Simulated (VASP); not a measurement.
# GaN (F-43m) in VASP: single point with PBE

Aim: the single point of GaN with PBE.

All numbers are computed with VASP 6.6.1; they aren't measurements. Logs are shortened: lines on timing, memory, paths and dates and some standing lists are left out, and cuts for length are marked.

## (1) The cell of the first run

Symmetry: F-43m, No. 216, cubic system. The conventional cell has a = 4.548 Å, b = 4.548 Å, c = 4.548 Å, α = 90.00°, β = 90.00°, γ = 90.00°. Ga (site symmetry -43m) has 4 N at 1.97 Å within 2.6 Å. N (site symmetry -43m) has 4 Ga at 1.97 Å within 2.6 Å.

## (2) Single point, PBE

File INCAR:

```
PREC = Accurate ; ENCUT = 600
EDIFF = 1E-6 ; ISMEAR = 0
SIGMA = 0.02 ; LREAL = False
LASPH = True ; NELM = 120
ALGO = Normal ; ISIF = 2
LWAVE = False ; LCHARG = False
GGA = PE ; NBANDS = 16
GGA_COMPAT = False
```

File KPOINTS:

```
regular mesh
0
Gamma
  10 10 10
```

File POSCAR:

```
GaN
1.0
    0.0000000000      2.2737929137      2.2737929137
    2.2737929137      0.0000000000      2.2737929137
    2.2737929137      2.2737929137      0.0000000000
Ga N
1 1
Direct
    0.0000000000      0.0000000000      0.0000000000
    0.7500000000      0.7500000000      0.7500000000
```

Potentials or basis: VASP PAW PBE potentials, release 64 (Ga_d, N).

Started as:

```sh
$ cat potpaw_PBE.64/Ga_d/POTCAR potpaw_PBE.64/N/POTCAR > POTCAR
$ mpirun -np 1 vasp_std > vasp.out
```

OUTCAR:

```text
PREC = Accurate
   ENCUT = 600
   EDIFF = 1E-6
   ISMEAR = 0
   LREAL = False
   LASPH = True
   NELM = 120
   ISIF = 2
   GGA = PE

 ion  position               nearest neighbor table
   1  0.000  0.000  0.000-   2 1.97   2 1.97   2 1.97   2 1.97
   2  0.750  0.750  0.750-   1 1.97   1 1.97   1 1.97   1 1.97

  LATTYP: Found a face centered cubic cell.
 ALAT       =     4.5475858274

  Lattice vectors:

 A1 = (   0.0000000000,   2.2737929137,   2.2737929137)
 A2 = (   2.2737929137,   0.0000000000,   2.2737929137)
 A3 = (   2.2737929137,   2.2737929137,   0.0000000000)

Analysis of symmetry for initial positions (statically):
=====================================================================
 Subroutine PRICEL returns:
 Original cell was already a primitive cell.

 Routine SETGRP: Setting up the symmetry group for a
 face centered cubic supercell.

 Subroutine GETGRP returns: Found 24 space group operations
 (whereof 24 operations were pure point group operations)
 out of a pool of 48 trial point group operations.

The static configuration has the point symmetry T_d .

Analysis of symmetry for dynamics (positions and initial velocities):
=====================================================================
 Subroutine PRICEL returns:
 Original cell was already a primitive cell.

 Routine SETGRP: Setting up the symmetry group for a
 face centered cubic supercell.

 Subroutine GETGRP returns: Found 24 space group operations
 (whereof 24 operations were pure point group operations)
 out of a pool of 48 trial point group operations.

The dynamic configuration has the point symmetry T_d .

 Subroutine INISYM returns: Found 24 space group operations
 (whereof 24 operations are pure point group operations),
 and found     1 'primitive' translations

----------------------------------------------------------------------------------------

                                     Primitive cell

  volume of cell :      23.5116

  direct lattice vectors                    reciprocal lattice vectors
     0.000000000  2.273792914  2.273792914    -0.219896894  0.219896894  0.219896894
     2.273792914  0.000000000  2.273792914     0.219896894 -0.219896894  0.219896894
     2.273792914  2.273792914  0.000000000     0.219896894  0.219896894 -0.219896894

  length of vectors
     3.215628777  3.215628777  3.215628777     0.380872593  0.380872593  0.380872593

[... 78 lines left out ...]
   ENCUT  =  600.0 eV  44.10 Ry    6.64 a.u.   6.42  6.42  6.42*2*pi/ulx,y,z
   NELM   =    120;   NELMIN=  2; NELMDL= -5     # of ELM steps
   EDIFF  = 0.1E-05   stopping-criterion for ELM
   LREAL  =      F    real-space projection
   EDIFFG = 0.1E-04   stopping-criterion for IOM
   NSW    =      0    number of steps for IOM
   IBRION =     -1    ionic relax: 0-MD 1-quasi-New 2-CG
   NFREE  =      0    steps in history (QN), initial steepest desc. (CG)
   ISIF   =      2    stress and relaxation
   ISYM   =      2    0-nonsym 1-usesym 2-fastsym
   POTIM  = 0.5000    time-step for ionic-motion
   TEBEG  =    0.0;   TEEND  =   0.0 temperature during run
   PSTRESS=    0.0 pullay stress
   NELECT =      18.0000    total number of electrons
   NUPDOWN=      -1.0000    fix difference up-down
   EMIN   =  10.00;   EMAX   =-10.00  energy-range for DOS
   EFERMI =   0.00;   METHOD = LEGACY
   ISMEAR =     0;   SIGMA  =   0.02  broadening in eV -4-tet -1-fermi 0-gaus
   EFERMI_NEDOS =   21; number of points for ismear=-14 and -15
   IALGO  =     38    algorithm
   IMIX   =      4    mixing-type and parameters
     AMIX     =   0.40;   BMIX     =  1.00
     AMIX_MAG =   1.60;   BMIX_MAG =  1.00
  volume/ion in A,a.u.               =      11.76        79.33
  Fermi-wavevector in a.u.,A,eV,Ry     =   1.497631  2.830112 30.516479  2.242898
  Thomas-Fermi vector in A             =   2.609494
   LORBIT       =      0    0 simple, 1 ext, 2 COOP (PROOUT), +10 PAW based schemes
   GGA     = PE    functional components
   LHFCALC =     F    Hartree Fock is set to
   AEXX    =    0.0000 exact exchange contribution
   IVDW    =     0    specifies the selected vdW correction
   LEPSILON=     F    determine dielectric tensor
   LRPA    =     F    only Hartree local field effects (RPA)
 non-spin polarized calculation
 Gauss-broadening in eV      SIGMA  =   0.02
  energy-cutoff  :      600.00
  volume of cell :       23.51
 maximum number of plane-waves:       801
 NGX is ok and might be reduce to    28

 number of electron      18.0000002 magnetization

 Free energy of the ion-electron system (eV)
  ---------------------------------------------------
  ext. energy  EPLUGINS =         0.00000000
  ---------------------------------------------------
  free energy    TOTEN  =       -12.15502137 eV

  energy without entropy =      -12.15502137  energy(sigma->0) =      -12.15502137

 E-fermi :   5.0819     XC(G=0): -11.5239

 val. band max:        4.9930840329   @ k =   0.0000   0.0000   0.0000
 cond. band min:       6.5439260755   @ k =   0.0000   0.0000   0.0000
 fundamental gap:      1.5508420426
 Fermi energy:         5.0818671832

 k-point     1 :       0.0000    0.0000    0.0000
  band No.  band energies     occupation
      1     -10.7152      2.00000
      2      -8.4302      2.00000
      3      -8.4302      2.00000
      4      -8.4302      2.00000
      5      -8.1368      2.00000
      6      -8.1368      2.00000
[... 433 lines left out ...]
      3      -8.2235      2.00000
      4      -8.2233      2.00000
      5      -8.0808      2.00000
      6      -7.1806      2.00000
[... 8 lines left out ...]
     15      26.8628      0.00000
     16      27.1287      0.00000

 [... further k-points ...]

------------------------ aborting loop because EDIFF is reached ----------------------------------------

  FORCE on cell =-STRESS in cart. coord.  units (eV):
  Direction    XX          YY          ZZ          XY          YZ          ZX
  --------------------------------------------------------------------------------------
  -------------------------------------------------------------------------------------
  Total        0.0085395      0.0085395      0.0085395      0.0000000      0.0000000     -0.0000000
  in kB        0.5819148      0.5819148      0.5819148      0.0000000      0.0000000     -0.0000000
  external PRESSURE =       0.5819148 kB  Pullay stress =       0.0000000 kB

 VOLUME and BASIS-vectors are now :
 -----------------------------------------------------------------------------
  energy-cutoff  :      600.00
  volume of cell :       23.51
      direct lattice vectors                 reciprocal lattice vectors
     0.000000000  2.273792914  2.273792914    -0.219896894  0.219896894  0.219896894
     2.273792914  0.000000000  2.273792914     0.219896894 -0.219896894  0.219896894
     2.273792914  2.273792914  0.000000000     0.219896894  0.219896894 -0.219896894

 POSITION                                       TOTAL-FORCE (eV/Angst)
 -----------------------------------------------------------------------------------
      0.00000      0.00000      0.00000         0.000000      0.000000      0.000000
      3.41069      3.41069      3.41069        -0.000000     -0.000000     -0.000000
 -----------------------------------------------------------------------------------
    total drift:                               -0.000000     -0.000000     -0.000000

  FREE ENERGIE OF THE ION-ELECTRON SYSTEM (eV)
  ---------------------------------------------------
  free  energy   TOTEN  =       -12.1550213738 eV

  energy  without entropy=      -12.1550213738  energy(sigma->0) =      -12.15502137
```

OSZICAR:

```text
N       E                     dE             d eps       ncg     rms          rms(c)
DAV:   1     0.907878490703E+02    0.90788E+02   -0.10106E+04  1640   0.217E+03
DAV:   2    -0.734031322440E+01   -0.98128E+02   -0.91655E+02  1752   0.353E+02
DAV:   3    -0.140332950663E+02   -0.66930E+01   -0.66636E+01  1784   0.777E+01
DAV:   4    -0.141127222842E+02   -0.79427E-01   -0.79419E-01  1816   0.938E+00
DAV:   5    -0.141138431438E+02   -0.11209E-02   -0.11209E-02  1912   0.999E-01    0.762E+00
DAV:   6    -0.121563116075E+02    0.19575E+01   -0.49465E+00  2288   0.394E+01    0.268E+00
DAV:   7    -0.121624077777E+02   -0.60962E-02   -0.31659E-01  1632   0.674E+00    0.174E+00
DAV:   8    -0.121590198055E+02    0.33880E-02   -0.63515E-02  1744   0.333E+00    0.800E-01
DAV:   9    -0.121547166911E+02    0.43031E-02   -0.14316E-02  2280   0.269E+00    0.213E-01
DAV:  10    -0.121551077427E+02   -0.39105E-03   -0.14600E-03  1736   0.532E-01    0.105E-01
DAV:  11    -0.121550154887E+02    0.92254E-04   -0.28182E-04  2232   0.276E-01    0.706E-03
DAV:  12    -0.121550215333E+02   -0.60446E-05   -0.30715E-05  1720   0.594E-02    0.883E-03
DAV:  13    -0.121550213738E+02    0.15951E-06   -0.10151E-06  1560   0.159E-02
   1 F= -.12155021E+02 E0= -.12155021E+02  d E =-.935928E-13
```

stdout:

```text
POSCAR found type information on POSCAR GaN
 POSCAR found :  2 types and       2 ions
 scaLAPACK will be used
 LDA part: xc-table for (Slater+PW92), standard interpolation
 POSCAR, INCAR and KPOINTS ok, starting setup
 FFT: planning ... GRIDC
 FFT: planning ... GRID_SOFT
 FFT: planning ... GRID
 WAVECAR not read
 entering main loop
```

Wall time 28 s (1 thread of Intel Xeon 8481C, shared host); peak memory 0.17 GiB.

What came out:

```yaml
Free_energy: -12.1550 eV
Pressure: 0.1 GPa
Band_gap_on_the_k_mesh: 1.55 eV
```
